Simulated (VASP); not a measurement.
# H15C3N2: single point with r2SCAN

The system is H15C3N2.

```
C H N
1.0
     8.25041    0.00000    0.00000
     0.00000    8.25041    0.00000
     0.00000    0.00000    8.25041
C H N
6 30 4
Direct
  0.07817 0.10269 0.72928
  0.24859 0.13167 0.81020
  0.59219 0.32174 0.40443
  0.46570 0.18822 0.39980
  0.50028 0.46013 0.01419
  0.44517 0.56083 0.87322
  0.02167 0.22026 0.71406
  0.09735 0.04660 0.61323
  0.99333 0.02340 0.79960
  0.31740 0.03417 0.86627
  0.33214 0.19337 0.73384
  0.22098 0.20593 0.91651
  0.53075 0.43148 0.36248
  0.63670 0.34569 0.52281
  0.70929 0.30886 0.33923
  0.50687 0.07333 0.45784
  0.36332 0.23177 0.46835
  0.43731 0.15890 0.27384
  0.61603 0.49988 0.06757
  0.42410 0.46754 0.11900
  0.52709 0.32740 0.97690
  0.33533 0.51693 0.81893
  0.42364 0.68278 0.90732
  0.55058 0.56242 0.77384
  0.00056 0.56232 0.48690
  0.06840 0.38226 0.44165
  0.88488 0.42618 0.42850
  0.44118 0.89492 0.21603
  0.32714 0.80667 0.33089
  0.52248 0.74047 0.31038
  0.00705 0.30869 0.13375
  0.07585 0.13387 0.11584
  0.88633 0.18268 0.06606
  0.78605 0.82986 0.86864
  0.93420 0.71001 0.81431
  0.79914 0.65160 0.94080
  0.98314 0.44091 0.50791
  0.42092 0.78215 0.25560
  0.96949 0.18850 0.16589
  0.86112 0.75051 0.91497
```

```yaml
Program: VASP 6.6.1
Task: single point
Functional: r2SCAN
Potentials_or_basis: VASP PAW PBE potentials, release 64 (C, H, N)
Cutoff: 580 eV
k_mesh: 1 × 1 × 1
Occupations: fermi-dirac, width 0.02 eV
Spin: no spin polarisation
```

The pressure is -0.5 GPa. The largest force is 3.685 eV/Å and the band gap on the k mesh is 5.04 eV.

Forces on the atoms (eV/Å):
```
C    0.950 -0.708  0.958
C   -1.722 -0.110  1.311
C    0.382  0.542 -0.667
C    1.291 -0.912  0.063
C    1.539 -1.790 -0.180
C    2.455 -0.429 -1.817
H   -0.115  0.109 -0.241
H   -0.221 -0.179 -0.649
H    0.835  0.472 -0.199
H   -0.369 -0.834 -0.423
H    0.339  0.673 -0.621
H    0.369  0.508 -0.099
H    0.362  0.148 -0.044
H   -0.095  0.159  1.336
H   -0.920 -0.548 -0.427
H   -0.121  0.588 -0.253
H   -0.636 -0.078 -0.107
H   -0.406  0.112  0.105
H    0.019  0.221 -0.420
H   -0.906 -0.281  0.238
H   -0.680  1.532  0.553
H   -0.399 -0.389 -0.357
H   -0.087  1.106  0.389
H   -1.954 -0.020  1.461
H    0.525 -0.189  0.293
H    0.495 -0.015  0.098
H    0.531 -0.260  1.003
H    0.736  0.464 -0.564
H    0.187 -0.742  0.644
H   -0.289  0.202  0.410
H   -0.436 -0.967  1.071
H   -1.562  0.019  0.689
H    0.913 -0.661  1.385
H   -1.228  1.100 -0.661
H   -1.063  0.859  1.657
H   -0.968 -1.006  0.466
N   -1.417  0.626 -1.365
N   -0.626  0.026 -0.456
N    1.059  1.637 -3.108
N    3.233 -0.983 -1.469
```

Stress tensor (GPa, compression positive):
```
-1.67  0.74  0.40
 0.74  0.49 -0.19
 0.40 -0.19 -0.30
```

Levels at points of the mesh, in eV from the valence-band top:
| k point | band 33 | band 34 | band 35 | band 36 | band 37 | band 38 | band 39 | band 40 | band 41 | band 42 |
| --- | --- | --- | --- | --- | --- | --- | --- | --- | --- | --- |
| (0.00, 0.00, 0.00) | -1.59 | -0.83 | -0.39 | -0.09 | 0.00 | 5.04 | 6.68 | 6.85 | 7.03 | 7.34 |

It took 10 min on 1 thread of Intel Xeon 8481C, on a shared host, peak memory 0.76 GiB.

Caveat: the k points lie up to 0.76 Å⁻¹ apart; the atoms stand as in a frame of molecular dynamics; the PAW data sets were made with another functional, which shifts forces and pressure a little.
